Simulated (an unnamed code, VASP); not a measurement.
## Mg2B3: VASP beside the unnamed code

```xyz
5
Lattice="3.6566 0.0000 0.0000 -1.8283 3.1667 0.0000 0.0000 0.0000 4.4797" Properties=species:S:1:pos:R:3 pbc="T T T"
Mg    0.0000    2.1111    0.7168
Mg    1.8283    1.0556    3.7630
B     0.0000    0.0000    0.0000
B     0.0000    2.1111    2.8357
B     1.8283    1.0556    1.6441
```

Change from the starting cell: species swapped into the Ga3Pt2 type (P-3m1, No. 164).

Alike in both runs: task relaxation of cell and atoms; functional PBE; k mesh 6 × 6 × 4; occupations gaussian, width 0.1 eV; no spin polarisation.

|  | VASP | unnamed code |
| --- | --- | --- |
| version | VASP 6.6.1 | unnamed code |
| potentials or method | VASP PAW PBE potentials, release 64 (Mg, B) | scalar-relativistic, plane waves, PAW |
| plane-wave cutoff (eV) | 600 | 420 |
| valence electrons in the cell | 13 | 29 |

|  | VASP | unnamed code | unnamed code less VASP |
| --- | --- | --- | --- |
| gap on the k mesh at the Fermi level, each at its own relaxed structure (eV) | none | none | - |
| relaxed volume (Å³/atom) | 12.49 | 12.46 | -0.026 |
| relaxed length of the cell vector where the two differ most in proportion (Å) | 4.905 | 4.898 | -0.0068 |

A gap of «none» marks a metal or a gap that the smearing closes. VASP's potentials hold 13 valence electrons a cell and the unnamed code's 29, so a difference there can come from the potentials and not from the codes.

Noted on VASP's run: the volume moved by over 15 %.

Time and hardware:

- unnamed code: 7.7 s of wall time on 1 thread of an Arm Neoverse V2, started by `dft run input.yaml --threads 1 --pin off --max-ram 2560MiB --backend cpu --events-out ev --progress --plain --runs-dir out`.

Each run was timed once on a shared host, so it is rough. The unnamed code's time covers its whole relaxation, of 6 steps. The unnamed code was a development build. These times show the scale of the cost.
